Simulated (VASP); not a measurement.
# HfZr2Te6 (P-31m) in VASP: relaxation of cell and atoms with PBE

Aim: the relaxation of cell and atoms of HfZr2Te6 with PBE.

All numbers are computed with VASP 6.6.1; they aren't measurements. Logs are shortened: lines on timing, memory, paths and dates and some standing lists are left out, and cuts for length are marked.

**1. The cell of the first run**

Symmetry: P-31m, No. 162, trigonal system. Conventional cell: a = 6.894 Å, b = 6.894 Å, c = 7.113 Å, α = 90.00°, β = 90.00°, γ = 120.00°. Zr (site symmetry 32) has 6 Te at 2.92 Å within 3.8 Å. Within 3.8 Å of Hf (site symmetry -3m) lie 6 Te at 2.90 Å. Within 3.8 Å of Te (site symmetry m) lie 1 Hf at 2.90 Å and 2 Zr at 2.92 Å.

**2. Relaxation of cell and atoms, PBE**

The input, INCAR:

```
SYSTEM = HfZr2Te6
PREC = Accurate ; ENCUT = 600
EDIFF = 1E-6 ; ISMEAR = 0
SIGMA = 0.1 ; LREAL = .False.
LASPH = .True. ; NELM = 100
ALGO = Fast ; ISIF = 3
LWAVE = .False. ; LCHARG = .False.
GGA = PE ; IBRION = 2
NSW = 100 ; EDIFFG = -0.01
```

The input, KPOINTS:

```
Automatic mesh
0
Gamma
  6 6 6
  0 0 0
```

The input, POSCAR:

```
HfZr2Te6
1.0
    6.8944168000      0.0000000000      0.0000000000
   -3.4472084000      5.9707401000      0.0000000000
    0.0000000000      0.0000000000      7.1133821000
Zr Hf Te
2 1 6
Direct
    0.3333333000      0.6666667000      0.0000000000
    0.6666667000      0.3333333000      0.0000000000
    0.0000000000      0.0000000000      0.0000000000
    0.6687410000      0.0000000000      0.7489540000
    0.3312590000      0.3312590000      0.7489540000
    0.0000000000      0.6687410000      0.7489540000
    0.3312590000      0.0000000000      0.2510460000
    0.0000000000      0.3312590000      0.2510460000
    0.6687410000      0.6687410000      0.2510460000
```

Potentials or basis: VASP PAW PBE potentials, release 64 (Zr_sv, Hf_pv, Te).

Command:

```
cat potpaw_PBE.64/Zr_sv/POTCAR potpaw_PBE.64/Hf_pv/POTCAR potpaw_PBE.64/Te/POTCAR > POTCAR
mpirun -np 1 vasp_std > vasp.out
```

OUTCAR:

```text
SYSTEM = HfZr2Te6
   PREC = Accurate
   ENCUT = 600
   EDIFF = 1E-6
   ISMEAR = 0
   LREAL = .False.
   LASPH = .True.
   NELM = 100
   ISIF = 3
   GGA = PE
   IBRION = 2
   NSW = 100
   EDIFFG = -0.01

 ion  position               nearest neighbor table
   1  0.333  0.667  0.000-   6 2.92   7 2.92   4 2.92   8 2.92   9 2.92   5 2.92
   2  0.667  0.333  0.000-   8 2.92   4 2.92   7 2.92   6 2.92   5 2.92   9 2.92
   3  0.000  0.000  0.000-   4 2.90   7 2.90   6 2.90   5 2.90   8 2.90   9 2.90
   4  0.669  0.000  0.749-   3 2.90   2 2.92   1 2.92
   5  0.331  0.331  0.749-   3 2.90   2 2.92   1 2.92
   6  0.000  0.669  0.749-   3 2.90   1 2.92   2 2.92
   7  0.331  0.000  0.251-   3 2.90   1 2.92   2 2.92
   8  0.000  0.331  0.251-   3 2.90   2 2.92   1 2.92
   9  0.669  0.669  0.251-   3 2.90   1 2.92   2 2.92

  LATTYP: Found a hexagonal cell.
 ALAT       =     6.8944168000
 C/A-ratio  =     1.0317598002

  Lattice vectors:

 A1 = (   6.8944168000,   0.0000000000,   0.0000000000)
 A2 = (  -3.4472084000,   5.9707401000,   0.0000000000)
 A3 = (   0.0000000000,   0.0000000000,   7.1133821000)

Analysis of symmetry for initial positions (statically):
=====================================================================
 Subroutine PRICEL returns:
 Original cell was already a primitive cell.

 Routine SETGRP: Setting up the symmetry group for a
 hexagonal supercell.

 Subroutine GETGRP returns: Found 12 space group operations
 (whereof 12 operations were pure point group operations)
 out of a pool of 24 trial point group operations.

The static configuration has the point symmetry D_3d.

Analysis of symmetry for dynamics (positions and initial velocities):
=====================================================================
 Subroutine PRICEL returns:
 Original cell was already a primitive cell.

 Routine SETGRP: Setting up the symmetry group for a
 hexagonal supercell.

 Subroutine GETGRP returns: Found 12 space group operations
 (whereof 12 operations were pure point group operations)
 out of a pool of 24 trial point group operations.

The dynamic configuration has the point symmetry D_3d.

 Subroutine INISYM returns: Found 12 space group operations
 (whereof 12 operations are pure point group operations),
 and found     1 'primitive' translations

----------------------------------------------------------------------------------------

                                     Primitive cell

  volume of cell :     292.8207

  direct lattice vectors                    reciprocal lattice vectors
     6.894416800  0.000000000  0.000000000     0.145044901  0.083741712  0.000000000
    -3.447208400  5.970740100  0.000000000     0.000000000  0.167483425  0.000000000
     0.000000000  0.000000000  7.113382100     0.000000000  0.000000000  0.140580105

  length of vectors
     6.894416800  6.894416806  7.113382100     0.167483425  0.167483425  0.140580105

  position of ions in fractional coordinates (direct lattice)
     0.333333300  0.666666700  0.000000000
     0.666666700  0.333333300  0.000000000
     0.000000000  0.000000000  0.000000000
     0.668741000  0.000000000  0.748954000
     0.331259000  0.331259000  0.748954000
     0.000000000  0.668741000  0.748954000
     0.331259000  0.000000000  0.251046000
     0.000000000  0.331259000  0.251046000
     0.668741000  0.668741000  0.251046000

  ion indices of the primitive-cell ions
   primitive index   ion index
                 1           1
                 2           2
                 3           3
                 4           4
                 5           5
                 6           6
                 7           7
                 8           8
                 9           9

----------------------------------------------------------------------------------------

 KPOINTS: Automatic mesh

Automatic generation of k-mesh.
 Grid dimensions read from file:
 generate k-points for:    6    6    6

 Generating k-lattice:

  Cartesian coordinates                     Fractional coordinates (reciprocal lattice)
     0.024174150  0.013956952  0.000000000     0.166666667  0.000000000  0.000000000
     0.000000000  0.027913904  0.000000000     0.000000000  0.166666667  0.000000000
     0.000000000  0.000000000  0.023430017     0.000000000  0.000000000  0.166666667

  Length of vectors
     0.027913904  0.027913904  0.023430017

  Shift w.r.t. Gamma in fractional coordinates (k-lattice)
     0.000000000  0.000000000  0.000000000

 Subroutine IBZKPT returns following result:
 ===========================================

 Found     34 irreducible k-points:

 Following reciprocal coordinates:
            Coordinates               Weight
  0.000000  0.000000  0.000000      1.000000
  0.166667 -0.000000  0.000000      6.000000
  0.333333 -0.000000  0.000000      6.000000
  0.500000 -0.000000  0.000000      3.000000
  0.166667  0.166667  0.000000      6.000000
  0.333333  0.166667  0.000000     12.000000
[... 16 lines left out ...]
 -0.166667  0.333333  0.333333      6.000000
  0.333333  0.166667  0.333333     12.000000
 [... further k-points ...]
   k-points           NKPTS =     34   k-points in BZ     NKDIM =     34   number of bands    NBANDS=     42
   number of dos      NEDOS =    301   number of ions     NIONS =      9
   total plane-waves  NPLWV = 188160
   dimension x,y,z NGX =    56 NGY =   56 NGZ =   60
   dimension x,y,z NGXF=   112 NGYF=  112 NGZF=  120
   ions per type =               2   1   6
   NGX,Y,Z   is equivalent  to a cutoff of  13.50, 13.50, 14.02 a.u.
   NGXF,Y,Z  is equivalent  to a cutoff of  27.01, 27.01, 28.05 a.u.
 SYSTEM =  HfZr2Te6
   PREC   = accura    normal or accurate (medium, high low for compatibility)
   ISTART =      0    job   : 0-new  1-cont  2-samecut
   ICHARG =      2    charge: 1-file 2-atom 10-const
   ISPIN  =      1    spin polarized calculation?
   LNONCOLLINEAR =      F non collinear calculations
   LSORBIT =      F    spin-orbit coupling
   LASPH  =      T    aspherical Exc in radial PAW
   ENCUT  =  600.0 eV  44.10 Ry    6.64 a.u.  13.77 13.77 14.21*2*pi/ulx,y,z
   NELM   =    100;   NELMIN=  2; NELMDL= -5     # of ELM steps
   EDIFF  = 0.1E-05   stopping-criterion for ELM
   LREAL  =      F    real-space projection
   EDIFFG = -.1E-01   stopping-criterion for IOM
   NSW    =    100    number of steps for IOM
   IBRION =      2    ionic relax: 0-MD 1-quasi-New 2-CG
   NFREE  =      1    steps in history (QN), initial steepest desc. (CG)
   ISIF   =      3    stress and relaxation
   ISYM   =      2    0-nonsym 1-usesym 2-fastsym
   POTIM  = 0.5000    time-step for ionic-motion
   TEBEG  =    0.0;   TEEND  =   0.0 temperature during run
   PSTRESS=    0.0 pullay stress
   NELECT =      70.0000    total number of electrons
   NUPDOWN=      -1.0000    fix difference up-down
   EMIN   =  10.00;   EMAX   =-10.00  energy-range for DOS
   EFERMI =   0.00;   METHOD = LEGACY
   ISMEAR =     0;   SIGMA  =   0.10  broadening in eV -4-tet -1-fermi 0-gaus
   EFERMI_NEDOS =   21; number of points for ismear=-14 and -15
   IALGO  =     68    algorithm
   IMIX   =      4    mixing-type and parameters
     AMIX     =   0.40;   BMIX     =  1.00
     AMIX_MAG =   1.60;   BMIX_MAG =  1.00
  volume/ion in A,a.u.               =      32.54       219.56
  Fermi-wavevector in a.u.,A,eV,Ry     =   1.016031  1.920020 14.045549  1.032319
  Thomas-Fermi vector in A             =   2.149351
   LORBIT       =      0    0 simple, 1 ext, 2 COOP (PROOUT), +10 PAW based schemes
   GGA     = PE    functional components
   LHFCALC =     F    Hartree Fock is set to
   AEXX    =    0.0000 exact exchange contribution
   IVDW    =     0    specifies the selected vdW correction
   LEPSILON=     F    determine dielectric tensor
   LRPA    =     F    only Hartree local field effects (RPA)
 conjugate gradient relaxation of ions
 non-spin polarized calculation
 RMM-DIIS sequential band-by-band and
 Gauss-broadening in eV      SIGMA  =   0.10
  energy-cutoff  :      600.00
  volume of cell :      292.82
 maximum number of plane-waves:      9856
   NGX = 27   NGY = 27   NGZ = 29

--------------------------------------- Ionic step        1  -------------------------------------------

 number of electron      69.9999996 magnetization

 Free energy of the ion-electron system (eV)
  ---------------------------------------------------
  ext. energy  EPLUGINS =         0.00000000
  ---------------------------------------------------
  free energy    TOTEN  =       -53.65713878 eV

  energy without entropy =      -53.64797791  energy(sigma->0) =      -53.65255835

------------------------ aborting loop because EDIFF is reached ----------------------------------------

  FORCE on cell =-STRESS in cart. coord.  units (eV):
  Direction    XX          YY          ZZ          XY          YZ          ZX
  --------------------------------------------------------------------------------------
  -------------------------------------------------------------------------------------
  Total       -0.0603372     -0.0603372     -0.0223877      0.0000000      0.0000000      0.0000000
  in kB       -0.3301367     -0.3301367     -0.1224949      0.0000000      0.0000000      0.0000000
  external PRESSURE =      -0.2609228 kB  Pullay stress =       0.0000000 kB
[... 114 lines left out ...]
  energy  without entropy=      -53.6479536067  energy(sigma->0) =      -53.65261970

--------------------------------------- Ionic step        4  -------------------------------------------

 number of electron      69.9999996 magnetization

 Free energy of the ion-electron system (eV)
  ---------------------------------------------------
  ext. energy  EPLUGINS =         0.00000000
  ---------------------------------------------------
  free energy    TOTEN  =       -53.65734222 eV

  energy without entropy =      -53.64795306  energy(sigma->0) =      -53.65264764

 E-fermi :   5.3357     XC(G=0):  -9.1543

 val. band max:        5.3223438723   @ k =  -0.3333  -0.3333   0.3333
 cond. band min:       5.3850349207   @ k =   0.3333   0.3333   0.5000
 fundamental gap:      0.0626910485
 Fermi energy:         5.3357155599

 k-point     1 :       0.0000    0.0000    0.0000
  band No.  band energies     occupation
      1     -44.3525      2.00000
      2     -44.3480      2.00000
      3     -26.2048      2.00000
      4     -26.2048      2.00000
      5     -26.1543      2.00000
      6     -22.3978      2.00000
[... 1069 lines left out ...]
     41       7.3634      0.00000
     42       7.4023      0.00000

 [... further k-points ...]

------------------------ aborting loop because EDIFF is reached ----------------------------------------

  FORCE on cell =-STRESS in cart. coord.  units (eV):
  Direction    XX          YY          ZZ          XY          YZ          ZX
  --------------------------------------------------------------------------------------
  -------------------------------------------------------------------------------------
  Total        0.0188713      0.0188713     -0.0187690      0.0000000      0.0000000      0.0000000
  in kB        0.1033662      0.1033662     -0.1028054      0.0000000      0.0000000      0.0000000
  external PRESSURE =       0.0346423 kB  Pullay stress =       0.0000000 kB
[... 24 lines left out ...]
  FREE ENERGIE OF THE ION-ELECTRON SYSTEM (eV)
  ---------------------------------------------------
  free  energy   TOTEN  =       -53.6573422205 eV

  energy  without entropy=      -53.6479530590  energy(sigma->0) =      -53.65264764

 reached required accuracy - stopping structural energy minimisation
```

It took 52 min on 1 thread of Oxide Virtual Turin-like, shared host; peak memory 0.79 GiB.

What came out:

```yaml
Free_energy: -53.6573 eV
Relaxed_volume: 32.50 Å³/atom
Relaxed_cell: a = 6.891 Å, b = 6.891 Å, c = 7.113 Å, α = 90.00°, β = 90.00°, γ = 120.00°
Space_group_after_relaxing_to_0.1_Å: P-31m (No. 162)
Energy_gained_by_relaxing: 0.0 meV/atom
Ionic_steps: 4
Pressure_after_relaxing: 0.0 GPa
Largest_force_after_relaxing: 0.004 eV/Å
Band_gap_on_the_k_mesh: zero (bands 35 and 36 overlap by 0.60 eV)
```

Forces on the atoms (eV/Å):
```
Zr   0.000  0.000  0.000
Zr   0.000  0.000  0.000
Hf   0.000  0.000  0.000
Te   0.000  0.000 -0.004
Te   0.000  0.000 -0.004
Te   0.000  0.000 -0.004
Te   0.000  0.000  0.004
Te   0.000  0.000  0.004
Te   0.000  0.000  0.004
```

The path:
| step | energy change (eV) | largest force (eV/Å) | pressure (GPa) | volume (Å³) |
| --- | --- | --- | --- | --- |
| 1 | 0.0000 | 0.0204 | -0.03 | 292.82 |
| 2 | -0.0001 | 0.0158 | 0.01 | 292.60 |
| 3 | -0.0001 | 0.0152 | 0.04 | 292.41 |
| 4 | -0.0002 | 0.0039 | 0.00 | 292.51 |

Final structure:
```cif
data_structure
_symmetry_space_group_name_H-M 'P 1'
_symmetry_Int_Tables_number 1
_cell_length_a 6.8908
_cell_length_b 6.8908
_cell_length_c 7.1132
_cell_angle_alpha 90.000
_cell_angle_beta 90.000
_cell_angle_gamma 120.000
_cell_volume 292.51
loop_
_atom_site_label
_atom_site_type_symbol
_atom_site_fract_x
_atom_site_fract_y
_atom_site_fract_z
_atom_site_occupancy
Zr1 Zr 0.33333 0.66667 0.00000 1
Zr2 Zr 0.66667 0.33333 0.00000 1
Hf1 Hf 0.00000 0.00000 0.00000 1
Te1 Te 0.66910 0.00000 0.74878 1
Te2 Te 0.33090 0.33090 0.74878 1
Te3 Te 0.00000 0.66910 0.74878 1
Te4 Te 0.33090 0.00000 0.25122 1
Te5 Te 0.00000 0.33090 0.25122 1
Te6 Te 0.66910 0.66910 0.25122 1
```

Levels at points of the mesh, in eV from the Fermi level:
```tsv
k point	band 31	band 32	band 33	band 34	band 35	band 36	band 37	band 38	band 39	band 40
(0.00, 0.00, 0.00)	-2.00	-2.00	-0.22	0.45	0.45	0.67	0.77	0.77	1.43	1.58
(0.50, 0.00, 0.00)	-1.64	-1.64	-1.05	-0.82	-0.77	0.09	0.71	0.87	1.53	1.70
(0.00, 0.00, 0.50)	-1.98	-1.95	-1.95	0.32	0.32	0.76	0.76	1.17	1.45	1.55
(0.50, 0.00, 0.50)	-1.68	-1.27	-1.19	-1.17	-0.81	-0.15	0.95	1.12	1.21	1.38
```

Caveat: spin-orbit coupling is left out, which moves the levels of the heavy elements; this functional lacks dispersion, which binds layers or chains, so the pressure and a relaxed spacing across them are unreliable.

The gap in the log of VASP goes by the Fermi energy; the results here count the filled bands.